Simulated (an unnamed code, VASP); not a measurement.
One calculation of CdInS2, two programs

Contents of INCAR:

```
SYSTEM = CdInS2
PREC = Accurate ; ENCUT = 520
EDIFF = 1E-7 ; ISMEAR = 0
SIGMA = 0.15 ; LREAL = .FALSE.
LASPH = .TRUE. ; NELM = 60
ALGO = Normal ; ISIF = 2
LWAVE = .FALSE. ; LCHARG = .FALSE.
GGA = PE ; NBANDS = 26
```

File KPOINTS:

```
regular mesh
0
G
  15 15 8
  0 0 0
```

The input POSCAR:

```
CdInS2
1.0
    4.0189569335      0.0000000000      0.0000000000
   -2.0094784667      3.4805188012      0.0000000000
    0.0000000000      0.0000000000      6.6553926819
Cd In S
1 1 2
Direct
    0.0000000000      0.0000000000      0.0000000000
    0.0000000000      0.0000000000      0.5000000000
    0.6666666667      0.3333333333      0.7578554487
    0.3333333333      0.6666666667      0.2421445513
```

Input for the unnamed code:

```yaml
crystal:
  lattice:
    - [4.0189569335, 0.0, 0.0]
    - [-2.0094784667, 3.4805188012, 0.0]
    - [0.0, 0.0, 6.6553926819]
  atoms:
    - { symbol: Cd, position: [0.0, 0.0, 0.0] }
    - { symbol: In, position: [0.0, 0.0, 0.5] }
    - { symbol: S, position: [0.6666666667, 0.3333333333, 0.7578554487] }
    - { symbol: S, position: [0.3333333333, 0.6666666667, 0.2421445513] }
basis:
  ecutwfc: 420
kpoints:
  mp_grid: { grid: [15, 15, 8] }
hamiltonian:
  xc: pbe
scf:
  occupations: { method: gaussian, width: 0.15 }
output:
  forces: true
  stress: true
  eigenvalues: true
```

Alike in both runs: task single point; functional PBE; k mesh 15 × 15 × 8; occupations gaussian, width 0.15 eV; no spin polarisation.

|  | VASP | unnamed code |
| --- | --- | --- |
| version | VASP 6.6.1 | unnamed code |
| potentials or method | VASP PAW PBE potentials, release 64 (Cd, In_d, S) | scalar-relativistic, plane waves, PAW |
| plane-wave cutoff (eV) | 520 | 420 |
| valence electrons in the cell | 37 | 45 |

```csv
,VASP,unnamed code,unnamed code less VASP
gap on the k mesh at the Fermi level (eV),none,none,-
pressure (GPa),-2.2,-2.3,-0.11
"traceless stress, the component that is largest in VASP (GPa)",2.62,2.61,-0.012
rms of the force components (eV/Å),0.031,0.040,+0.0088
```

Atom by atom the forces differ by 0.009 eV/Å (rms over components). A gap of «none» marks a metal or a gap that the smearing closes. VASP's potentials hold 37 valence electrons a cell and the unnamed code's 45, so a difference there can come from the potentials and not from the codes.

Run times:

- unnamed code: 14 s of wall time on 2 threads of an Intel Xeon at 2.7 GHz, started by `dft run input.yaml --threads 2 --pin off --max-ram 4096MiB --backend cpu --events-out ev --progress --plain --runs-dir out`.

Each time is that of a single run on a host shared with other jobs, which can slow it. A run may also have computed things that aren't shown. The unnamed code was a development build.
